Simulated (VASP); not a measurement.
Set up this calculation in VASP 6.6.1, as the native input.

```
Task                   : single point
Functional             : PBE
Potentials or basis    : VASP PAW PBE potentials, release 64 (Zr_sv, Nb_sv, Te)
Cutoff                 : 500 eV
k mesh                 : 4 × 4 × 3
Occupations            : gaussian, width 0.2 eV
Spin                   : no spin polarisation
Dipole correction      : no
Further INCAR settings : ALGO = Normal; EDIFF = 1e-06; NBANDS = 30
```

The structure of ZrNbTe3 lies in POSCAR:

```
ZrNbTe3
1.0
    6.2089443571      0.0000000000      0.0000000000
   -3.1044721786      5.3771035440      0.0000000000
    0.0000000000      0.0000000000      5.0859276079
Zr Nb Te
1 1 3
Direct
    0.0000000000      0.0000000000      0.0000000000
    0.0000000000      0.0000000000      0.5000000000
    0.5000000091      0.4999999909      0.5000000000
    0.5000000091      1.0000000181      0.5000000000
   -0.0000000181      0.4999999909      0.5000000000
```

The cell was generated, and may not be a known phase.

The input as run:

INCAR

```
SYSTEM = ZrNbTe3
  PREC = Accurate
  ENCUT = 500
  EDIFF = 1E-6
  ISMEAR = 0
  SIGMA = 0.2
  LREAL = .False.
  LASPH = .True.
  NELM = 120
  ALGO = Normal
  ISIF = 2
  LWAVE = .False.
  LCHARG = .True.
  GGA = PE
  LELF = .True.
  LVHAR = .True.
  NBANDS = 30
  GGA_COMPAT = .False.
```

KPOINTS

```
Automatic mesh
0
Gamma
  4 4 3
  0 0 0
```

Potentials or basis: VASP PAW PBE potentials, release 64 (Zr_sv, Nb_sv, Te).

The run is started by

```sh
$ cat potpaw_PBE.64/Zr_sv/POTCAR potpaw_PBE.64/Nb_sv/POTCAR potpaw_PBE.64/Te/POTCAR > POTCAR
$ mpirun -np 1 vasp_std > vasp.out
```

It gave:

```
Pressure               : 0.1 GPa
Band gap on the k mesh : zero (an odd number of electrons rules out a gap without spin polarisation)
```

Caveat: the k points lie up to 0.41 Å⁻¹ apart, too coarse for converged energies and pressures of a metal; spin-orbit coupling is left out, which moves the levels of the heavy elements; an odd number of electrons without spin polarisation forces a metal; a magnetic or distorted state may lie lower.

Run time: 57 s on 1 thread of Intel(R) Xeon(R) Processor (Emerald Rapids), with other jobs on the host, peak memory 0.3 GiB.
